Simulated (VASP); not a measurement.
Write the native input for VASP 6.6.1 that does the following.

| Quantity | Value |
| --- | --- |
| Task | single point |
| Functional | PBEsol |
| Potentials or basis | VASP PAW PBE potentials, release 64 (N, B) |
| Cutoff | 520 eV |
| k mesh | 11 × 4 × 1 |
| Occupations | gaussian, width 0.05 eV |
| Spin | no spin polarisation |
| Dipole correction | yes |
| Further INCAR settings | LREAL = Auto; ALGO = Fast; EDIFF = 1e-06; NBANDS = 66; ISYM = 0 |

The structure of BN lies in POSCAR:

```
BN
1.0
    2.5043488586      0.0000000000      0.0000000000
   -1.2521744293      7.3465324432      0.0000000000
    0.0000000000      0.0000000000     27.0876275071
N B
12 12
Direct
    0.1722082852      0.3444165704      0.2768791766
    0.4585223507      0.9170447014      0.3406279833
    0.7157851638      0.4315703276      0.3533777446
    0.0020992294      0.0041984587      0.4171265513
    0.2593620425      0.5187240849      0.4298763126
    0.5456761080      0.0913522160      0.4936251193
    0.8029389211      0.6058778422      0.5063748807
    0.0892529866      0.1785059732      0.5701236874
    0.3465157997      0.6930315995      0.5828734487
    0.6328298653      0.2656597305      0.6466222554
    0.8900926784      0.7801853567      0.6593720167
    0.1764067439      0.3528134878      0.7231208234
    0.6867339114      0.3734678228      0.3023786993
    0.9439967245      0.8879934490      0.3151284606
    0.2303107900      0.4606215801      0.3788772673
    0.4875736031      0.9751472063      0.3916270286
    0.7738876687      0.5477753373      0.4553758353
    0.0311504818      0.0623009636      0.4681255967
    0.3174645473      0.6349290946      0.5318744033
    0.5747273604      0.1494547208      0.5446241647
    0.8610414259      0.7220828519      0.6083729714
    0.1183042390      0.2366084781      0.6211227327
    0.4046183046      0.8092366092      0.6848715394
    0.6618811177      0.3237622354      0.6976213007
```

One way to write it, as run:

INCAR

```
SYSTEM = BN
  PREC = Accurate
  ENCUT = 520
  EDIFF = 1E-6
  ISMEAR = 0
  SIGMA = 0.05
  LREAL = Auto
  LASPH = .True.
  NELM = 100
  ALGO = Fast
  ISIF = 2
  LWAVE = .False.
  LCHARG = .True.
  LDIPOL = .True.
  IDIPOL = 3
  DIPOL = 0.5 0.5 0.500
  GGA = PS
  LELF = .True.
  LVHAR = .True.
  LVACPOTAV = .True.
  NBANDS = 66
  ISYM = 0
```

KPOINTS

```
regular mesh
0
Gamma
  11 4 1
  0 0 0
```

Potentials or basis: VASP PAW PBE potentials, release 64 (N, B).

Run with:

```sh
$ cat potpaw_PBE.64/N/POTCAR potpaw_PBE.64/B/POTCAR > POTCAR
$ mpirun -np 1 vasp_std > vasp.out
```

It gave:

* Largest force: 2.899 eV/Å
* Band gap on the k mesh: zero (bands 48 and 49 overlap by 0.24 eV)

Caveat: the PAW data sets were made with another functional, which shifts forces and pressure a little.

Run time: 52 min on 1 thread of Oxide Virtual Turin-like Processor, with other jobs on the host, peak memory 0.75 GiB.
